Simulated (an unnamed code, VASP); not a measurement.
**Two plane-wave programs on Tl4Br**

The input INCAR:

```
SYSTEM = Tl4Br
PREC = Accurate
ENCUT = 600
EDIFF = 1E-6
ISMEAR = 0
SIGMA = 0.1
LREAL = .False.
LASPH = .True.
NELM = 100
ALGO = Normal
ISIF = 3
LWAVE = .False.
LCHARG = .False.
GGA = PE
IBRION = 2
NSW = 90
EDIFFG = -0.04
```

Contents of KPOINTS:

```
Automatic mesh
0
Gamma
  4 4 4
  0 0 0
```

The input POSCAR:

```
Tl4Br
1.0
   -3.4537876100      3.4537876100      3.4537876100
    3.4537876100     -3.4537876100      3.4537876100
    3.4537876100      3.4537876100     -3.4537876100
Tl Br
4 1
Direct
    0.0000000000      0.0000000000      0.5000000000
    0.5000000000      0.0000000000      0.0000000000
    0.0000000000      0.5000000000      0.0000000000
    0.5000000000      0.5000000000      0.5000000000
    0.0000000000      0.0000000000      0.0000000000
```

Input for the unnamed code:

```yaml
crystal:
  lattice:
    - [-3.45378761, 3.45378761, 3.45378761]
    - [3.45378761, -3.45378761, 3.45378761]
    - [3.45378761, 3.45378761, -3.45378761]
  atoms:
    - { symbol: Tl, position: [0.0, 0.0, 0.5] }
    - { symbol: Tl, position: [0.5, 0.0, 0.0] }
    - { symbol: Tl, position: [0.0, 0.5, 0.0] }
    - { symbol: Tl, position: [0.5, 0.5, 0.5] }
    - { symbol: Br, position: [0.0, 0.0, 0.0] }
basis:
  ecutwfc: 420
kpoints:
  mp_grid: { grid: [4, 4, 4] }
hamiltonian:
  xc: pbe
scf:
  occupations: { method: gaussian, width: 0.1 }
  lower_state_search: "off"
output:
  forces: true
  stress: true
  eigenvalues: true
relax:
  adjacent_minimum: "off"
  f_tol: 0.04
  max_steps: 70
  cell: { stress_tol: 0.4 }
```

Change from the starting cell: species swapped into the Hg4Pt type (Im-3m, No. 229).

Alike in both runs: task relaxation of cell and atoms; functional PBE; k mesh 4 × 4 × 4; occupations gaussian, width 0.1 eV; no spin polarisation.

|  | VASP | unnamed code |
| --- | --- | --- |
| version | VASP 6.6.1 | unnamed code |
| potentials or method | VASP PAW PBE potentials, release 64 (Tl_d, Br), cutoff 600 eV | scalar-relativistic, plane waves, PAW |
| valence electrons in the cell | 59 | 59 |

The unnamed code gave:

| Quantity | Value |
| --- | --- |
| gap on the k mesh at the Fermi level, each at its own relaxed structure (eV) | none |
| relaxed volume (Å³/atom) | 39.57 |
| relaxed cell length with the largest relative difference (Å) | 6.358 |

Q: What did VASP give for the same quantities?

A: gap on the k mesh at the Fermi level, each at its own relaxed structure (eV): none; relaxed volume (Å³/atom): 40.20; relaxed cell length with the largest relative difference (Å): 6.391.

A gap of «none» marks a metal or a gap that the smearing closes.

Neither program's run includes spin-orbit coupling. Noted on VASP's run: the volume moved by over 15 %.

Time and hardware:

- unnamed code: 12 s of wall time on 1 thread of an Arm Neoverse V1, started by `dft run input.yaml --threads 1 --pin off --max-ram 2048MiB --backend cpu --events-out ev --progress --plain --runs-dir out`.

Each run was timed once on a shared host, so it is rough. The unnamed code's time covers its whole relaxation, of 4 steps. The unnamed code was a development build.
